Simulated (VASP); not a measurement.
Write the native input for VASP 6.6.1 that does the following.

* Task: single point
* Functional: PBE
* Potentials or basis: VASP PAW PBE potentials, release 64 (Cu, O)
* Cutoff: 600 eV
* k mesh: 8 × 8 × 8
* Occupations: gaussian, width 0.02 eV
* Spin: no spin polarisation
* Dipole correction: no
* Further INCAR settings: ALGO = Normal; EDIFF = 1e-06; NBANDS = 37

The structure of Cu2O lies in POSCAR:

```
Cu2O
1.0
    4.2552586344      0.0000000000      0.0000000000
    0.0000000000      4.2552586344      0.0000000000
    0.0000000000      0.0000000000      4.3710486547
Cu O
4 2
Direct
    0.2500000000      0.2500000000      0.2500000000
    0.2500000000      0.7500000000      0.7500000000
    0.7500000000      0.7500000000      0.2500000000
    0.7500000000      0.2500000000      0.7500000000
    0.0000000000      0.0000000000      0.0000000000
    0.5000000000      0.5000000000      0.5000000000
```

This cell differs from its parent crystal: biaxial strain in the a-b plane: -1.0 %, then relaxed in part.

These files were run (other wordings do the same):

INCAR

```
SYSTEM = Cu2O
PREC = Accurate ; ENCUT = 600
EDIFF = 1E-6 ; ISMEAR = 0
SIGMA = 0.02 ; LREAL = .False.
LASPH = .True. ; NELM = 120
ALGO = Normal ; ISIF = 2
LWAVE = .False. ; LCHARG = .False.
GGA = PE ; NBANDS = 37
GGA_COMPAT = .False.
```

KPOINTS

```
regular mesh
0
Gamma
  8 8 8
  0 0 0
```

Potentials or basis: VASP PAW PBE potentials, release 64 (Cu, O).

Command:

```sh
$ cat potpaw_PBE.64/Cu/POTCAR potpaw_PBE.64/O/POTCAR > POTCAR
$ mpirun -np 1 vasp_std > vasp.out
```

It gave:

```yaml
Pressure: 1.0 GPa
Band_gap_on_the_k_mesh: 0.46 eV
```

Caveat: the cell differs from its parent crystal (biaxial strain in the a-b plane: -1.0 %, then relaxed in part); semilocal functionals underestimate gaps, and a narrow one can read as zero.

Run time: 7 min on 1 thread of Oxide Virtual Turin-like Processor (shared host), peak memory 0.3 GiB.
